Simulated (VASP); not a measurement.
# Mg2Ge2N (P6/mmm) in VASP: relaxation of cell and atoms with PBE

Aim: the relaxation of cell and atoms of Mg2Ge2N with PBE.

All numbers are computed with VASP 6.6.1; they aren't measurements. Logs are shortened: lines on timing, memory, paths and dates and some standing lists are left out, and cuts for length are marked.

## Step 1: The cell of the first run

The structure is hexagonal, space group P6/mmm (No. 191). The conventional cell has a = 3.002 Å, b = 3.002 Å, c = 7.002 Å, α = 90.00°, β = 90.00°, γ = 120.00°. Within 2.3 Å of Mg (site symmetry -6m2) lie 3 N at 1.73 Å and 3 Mg at 1.73 Å. Ge (site symmetry -6m2) has 3 Ge at 1.73 Å within 2.3 Å. N (site symmetry 6/mmm) has 6 Mg at 1.73 Å within 2.3 Å.

The cell was generated, and may not be a known phase.

## Step 2: Relaxation of cell and atoms, PBE

Input file INCAR:

```
  ALGO = Normal
  EDIFF = 1E-7
  EDIFFG = -0.04
  ENCUT = 840
  GGA = PE
  GGA_COMPAT = False
  IBRION = 2
  ISIF = 3
  ISMEAR = 0
  LASPH = True
  LCHARG = False
  LREAL = False
  LWAVE = False
  NELM = 120
  NELMIN = 4
  NSW = 90
  PREC = Accurate
  SIGMA = 0.1
```

Input file KPOINTS:

```
k-points
0
Gamma
  6 6 4
```

Input file POSCAR:

```
Mg2Ge2N
1.0
    3.0015703400      0.0000000000      0.0000000000
   -1.5007851700      2.5994361700      0.0000000000
    0.0000000000      0.0000000000      7.0022811100
Mg Ge N
2 2 1
Direct
    0.3333333300      0.6666666700      0.0000000000
    0.6666666700      0.3333333300      0.0000000000
    0.3333333300      0.6666666700      0.5000000000
    0.6666666700      0.3333333300      0.5000000000
    0.0000000000      0.0000000000      0.0000000000
```

Potentials or basis: VASP PAW PBE potentials, release 64 (Mg_sv, Ge_d, N).

The run is started by

```sh
$ cat potpaw_PBE.64/Mg_sv/POTCAR potpaw_PBE.64/Ge_d/POTCAR potpaw_PBE.64/N/POTCAR > POTCAR
$ mpirun -np 1 vasp_std > vasp.out
```

OUTCAR:

```text
EDIFF = 1E-7
   EDIFFG = -0.04
   ENCUT = 840
   GGA = PE
   IBRION = 2
   ISIF = 3
   ISMEAR = 0
   LASPH = True
   LREAL = False
   NELM = 120
   NELMIN = 4
   NSW = 90
   PREC = Accurate

 ion  position               nearest neighbor table
   1  0.333  0.667  0.000-   5 1.73   2 1.73   2 1.73   5 1.73   5 1.73   2 1.73
   2  0.667  0.333  0.000-   5 1.73   1 1.73   1 1.73   5 1.73   5 1.73   1 1.73
   3  0.333  0.667  0.500-   4 1.73   4 1.73   4 1.73
   4  0.667  0.333  0.500-   3 1.73   3 1.73   3 1.73
   5  0.000  0.000  0.000-   1 1.73   2 1.73   2 1.73   1 1.73   2 1.73   1 1.73

  LATTYP: Found a hexagonal cell.
 ALAT       =     3.0015703400
 C/A-ratio  =     2.3328725690

  Lattice vectors:

 A1 = (   3.0015703400,   0.0000000000,   0.0000000000)
 A2 = (  -1.5007851700,   2.5994361700,   0.0000000000)
 A3 = (   0.0000000000,   0.0000000000,   7.0022811100)

Analysis of symmetry for initial positions (statically):
=====================================================================
 Subroutine PRICEL returns:
 Original cell was already a primitive cell.

 Routine SETGRP: Setting up the symmetry group for a
 hexagonal supercell.

 Subroutine GETGRP returns: Found 24 space group operations
 (whereof 24 operations were pure point group operations)
 out of a pool of 24 trial point group operations.

The static configuration has the point symmetry D_6h.

Analysis of symmetry for dynamics (positions and initial velocities):
=====================================================================
 Subroutine PRICEL returns:
 Original cell was already a primitive cell.

 Routine SETGRP: Setting up the symmetry group for a
 hexagonal supercell.

 Subroutine GETGRP returns: Found 24 space group operations
 (whereof 24 operations were pure point group operations)
 out of a pool of 24 trial point group operations.

The dynamic configuration has the point symmetry D_6h.

 Subroutine INISYM returns: Found 24 space group operations
 (whereof 24 operations are pure point group operations),
 and found     1 'primitive' translations

----------------------------------------------------------------------------------------

                                     Primitive cell

  volume of cell :      54.6345

  direct lattice vectors                    reciprocal lattice vectors
     3.001570340  0.000000000  0.000000000     0.333158942  0.192349405  0.000000000
    -1.500785170  2.599436170  0.000000000     0.000000000  0.384698810  0.000000000
     0.000000000  0.000000000  7.002281110     0.000000000  0.000000000  0.142810605
[... 86 lines left out ...]
   EDIFF  = 0.1E-06   stopping-criterion for ELM
   LREAL  =      F    real-space projection
   EDIFFG = -.4E-01   stopping-criterion for IOM
   NSW    =     90    number of steps for IOM
   IBRION =      2    ionic relax: 0-MD 1-quasi-New 2-CG
   NFREE  =      1    steps in history (QN), initial steepest desc. (CG)
   ISIF   =      3    stress and relaxation
   ISYM   =      2    0-nonsym 1-usesym 2-fastsym
   POTIM  = 0.5000    time-step for ionic-motion
   TEBEG  =    0.0;   TEEND  =   0.0 temperature during run
   PSTRESS=    0.0 pullay stress
   NELECT =      53.0000    total number of electrons
   NUPDOWN=      -1.0000    fix difference up-down
   EMIN   =  10.00;   EMAX   =-10.00  energy-range for DOS
   EFERMI =   0.00;   METHOD = LEGACY
   ISMEAR =     0;   SIGMA  =   0.10  broadening in eV -4-tet -1-fermi 0-gaus
   EFERMI_NEDOS =   21; number of points for ismear=-14 and -15
   IALGO  =     38    algorithm
   IMIX   =      4    mixing-type and parameters
     AMIX     =   0.40;   BMIX     =  1.00
     AMIX_MAG =   1.60;   BMIX_MAG =  1.00
  volume/ion in A,a.u.               =      10.93        73.74
  Fermi-wavevector in a.u.,A,eV,Ry     =   1.620607  3.062503 35.733893  2.626367
  Thomas-Fermi vector in A             =   2.714518
   LORBIT       =      0    0 simple, 1 ext, 2 COOP (PROOUT), +10 PAW based schemes
   GGA     = PE    functional components
   LHFCALC =     F    Hartree Fock is set to
   AEXX    =    0.0000 exact exchange contribution
   IVDW    =     0    specifies the selected vdW correction
   LEPSILON=     F    determine dielectric tensor
   LRPA    =     F    only Hartree local field effects (RPA)
 conjugate gradient relaxation of ions
 non-spin polarized calculation
 Gauss-broadening in eV      SIGMA  =   0.10
  energy-cutoff  :      840.00
  volume of cell :       54.63
 maximum number of plane-waves:      3069
   NGX = 15   NGY = 15   NGZ = 33

--------------------------------------- Ionic step        1  -------------------------------------------

 number of electron      52.9999997 magnetization

 Free energy of the ion-electron system (eV)
  ---------------------------------------------------
  ext. energy  EPLUGINS =         0.00000000
  ---------------------------------------------------
  free energy    TOTEN  =        12.61776687 eV

  energy without entropy =       12.63399505  energy(sigma->0) =       12.62588096

 E-fermi :  10.0664     XC(G=0): -11.8748

 val. band max:       10.0447814915   @ k =   0.0000   0.0000   0.5000
 cond. band min:      10.0665029046   @ k =   0.3333   0.0000   0.0000
 fundamental gap:      0.0217214132
 Fermi energy:        10.0664455125
[... 1472 lines left out ...]
     30      -0.5331      0.00000
     31       0.9546      0.00000

------------------------ aborting loop EDIFF was not reached (unconverged)  ----------------------------

  FORCE on cell =-STRESS in cart. coord.  units (eV):
  Direction    XX          YY          ZZ          XY          YZ          ZX
  --------------------------------------------------------------------------------------
  -------------------------------------------------------------------------------------
  Total     -382.7265017   -382.7265044    -49.1480281      0.0000000      0.0000000      0.0000000
  in kB    -2301.0198213  -2301.0198373   -295.4866889      0.0000000      0.0000000      0.0000000
  external PRESSURE =   -1632.5087825 kB  Pullay stress =       0.0000000 kB
[... 783 lines left out ...]
     30       7.7589      0.00000
     31       9.1783      0.00000

[... ionic steps 4 to 11 ...]

--------------------------------------- Ionic step       12  -------------------------------------------

 number of electron      53.0000026 magnetization

------------------------ aborting loop because EDIFF is reached ----------------------------------------
[... 794 lines left out ...]
--------------------------------------- Ionic step       14  -------------------------------------------

 number of electron      53.0000014 magnetization

 Free energy of the ion-electron system (eV)
  ---------------------------------------------------
  ext. energy  EPLUGINS =         0.00000000
  ---------------------------------------------------
  free energy    TOTEN  =       -17.14207846 eV

  energy without entropy =      -17.12542785  energy(sigma->0) =      -17.13375316

 E-fermi :   4.3238     XC(G=0): -10.0147

 val. band max:        4.3122534502   @ k =   0.3333   0.0000   0.2500
 cond. band min:       4.3513783430   @ k =   0.3333   0.1667   0.0000
 fundamental gap:      0.0391248928
 Fermi energy:         4.3238344484
[... 744 lines left out ...]
  FREE ENERGIE OF THE ION-ELECTRON SYSTEM (eV)
  ---------------------------------------------------
  free  energy   TOTEN  =       -17.1420784617 eV

  energy  without entropy=      -17.1254278486  energy(sigma->0) =      -17.13375316

 reached required accuracy - stopping structural energy minimisation
```

OSZICAR:

```text
N       E                     dE             d eps       ncg     rms          rms(c)
[... 296 lines left out ...]
DAV:   2    -0.171491910359E+02    0.13495E-01   -0.40519E-02  1695   0.269E+00    0.629E-01
DAV:   3    -0.171440064993E+02    0.51845E-02   -0.25382E-02  1739   0.122E+00    0.319E-01
DAV:   4    -0.171421465922E+02    0.18599E-02   -0.89844E-03  2068   0.521E-01    0.123E-01
DAV:   5    -0.171421280974E+02    0.18495E-04   -0.72354E-04  1571   0.243E-01    0.903E-02
DAV:   6    -0.171420932109E+02    0.34887E-04   -0.25841E-04  1626   0.198E-01    0.331E-02
DAV:   7    -0.171420786471E+02    0.14564E-04   -0.52687E-05  1948   0.499E-02    0.103E-02
DAV:   8    -0.171420784417E+02    0.20544E-06   -0.11279E-05  1289   0.152E-02    0.238E-03
DAV:   9    -0.171420784617E+02   -0.19980E-07   -0.47950E-07  1246   0.412E-03
  14 F= -.17142078E+02 E0= -.17133753E+02  d E =-.867349E-03
```

CONTCAR:

```text
Mg2Ge2N
   1.00000000000000
     4.1112573397123775    0.0000000000000000    0.0000000000000000
    -2.0556286698561888    3.5604533066389674   -0.0000000000000000
     0.0000000000000000   -0.0000000000000000    5.9921579807721255
  Mg              Ge              N
     2     2     1
Direct
     0.3333333300000021    0.6666666699999979    0.0000000000000000
     0.6666666699999979    0.3333333300000021    0.0000000000000000
     0.3333333300000021    0.6666666699999979    0.5000000000000000
     0.6666666699999979    0.3333333300000021    0.5000000000000000
     0.0000000000000000    0.0000000000000000    0.0000000000000000

  0.00000000E+00  0.00000000E+00  0.00000000E+00
  0.00000000E+00  0.00000000E+00  0.00000000E+00
  0.00000000E+00  0.00000000E+00  0.00000000E+00
  0.00000000E+00  0.00000000E+00  0.00000000E+00
  0.00000000E+00  0.00000000E+00  0.00000000E+00
```

It took 24 min on 1 thread of Intel Xeon Platinum 8375C at 2.90GHz (Ice Lake), shared host; peak memory 0.27 GiB.

Results:

```yaml
Free_energy: -17.1421 eV
Relaxed_volume: 17.54 Å³/atom
Relaxed_cell: a = 4.111 Å, b = 4.111 Å, c = 5.992 Å, α = 90.00°, β = 90.00°, γ = 120.00°
Space_group_after_relaxing_to_0.1_Å: P6/mmm (No. 191)
Pressure_after_relaxing: 0.0 GPa
Band_gap_on_the_k_mesh: zero (an odd number of electrons rules out a gap without spin polarisation)
```

Final structure:
```
Mg Ge N
1.0
     4.11126    0.00000    0.00000
    -2.05563    3.56045    0.00000
     0.00000    0.00000    5.99216
Mg Ge N
2 2 1
Cartesian
  0.0000 2.3736 0.0000
  2.0556 1.1868 0.0000
  0.0000 2.3736 2.9961
  2.0556 1.1868 2.9961
  0.0000 0.0000 0.0000
```

Caveat: the k points lie up to 0.29 Å⁻¹ apart in the final cell, too coarse for converged energies and pressures of a metal; the volume moved by over 15 % at a fixed basis, so the end points are rough; an odd number of electrons without spin polarisation forces a metal; a magnetic or distorted state may lie lower.

The gap in the log of VASP goes by the Fermi energy; the results here count the filled bands.